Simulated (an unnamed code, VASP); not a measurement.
One calculation of Ru, two programs

```
CELL_PARAMETERS angstrom
2.72003 0.00000 0.00000
-1.36001 2.35561 0.00000
0.00000 0.00000 4.29677
ATOMIC_POSITIONS crystal
Ru 0.33333 0.66667 0.14527
Ru 0.66667 0.33333 0.75000
```

Alike in both runs: task single point; functional PBE; k mesh 24 × 24 × 14; occupations gaussian, width 0.15 eV; no spin polarisation.

|  | VASP | unnamed code |
| --- | --- | --- |
| version | VASP 6.6.1 | unnamed code |
| potentials or method | VASP PAW PBE potentials, release 64 (Ru_pv) | scalar-relativistic, plane waves, PAW |
| plane-wave cutoff (eV) | 520 | 420 |
| valence electrons in the cell | 28 | 32 |

```csv
,VASP,unnamed code,unnamed code less VASP
gap on the k mesh at the Fermi level (eV),none,none,-
rms of the force components (eV/Å),4.867,4.767,-0.1005
```

Atom by atom the forces differ by 0.100 eV/Å (rms over components). A gap of «none» marks a metal or a gap that the smearing closes. The functional is the same, so the differences come from potentials, cutoffs and numerics. VASP's potentials hold 28 valence electrons a cell and the unnamed code's 32, so a difference there can come from the potentials and not from the codes.

Time and hardware:

|  | VASP | unnamed code |
| --- | --- | --- |
| wall time | not given | 9 s |
| run on | 1 core | 2 threads |
| processor | AMD EPYC 9R45 (Zen 5) | virtual AMD Turin (Zen 5) |
| launch command | `mpirun -np 1 vasp_std > vasp.out` | `dft run input.yaml --threads 2 --pin off --max-ram 5120MiB --backend cpu --events-out ev --progress --plain --runs-dir out` |

Each run was timed once on a host shared with other jobs, which can slow it. A time includes anything else that the run computed. The unnamed code was a development build. These times show the scale of the cost.
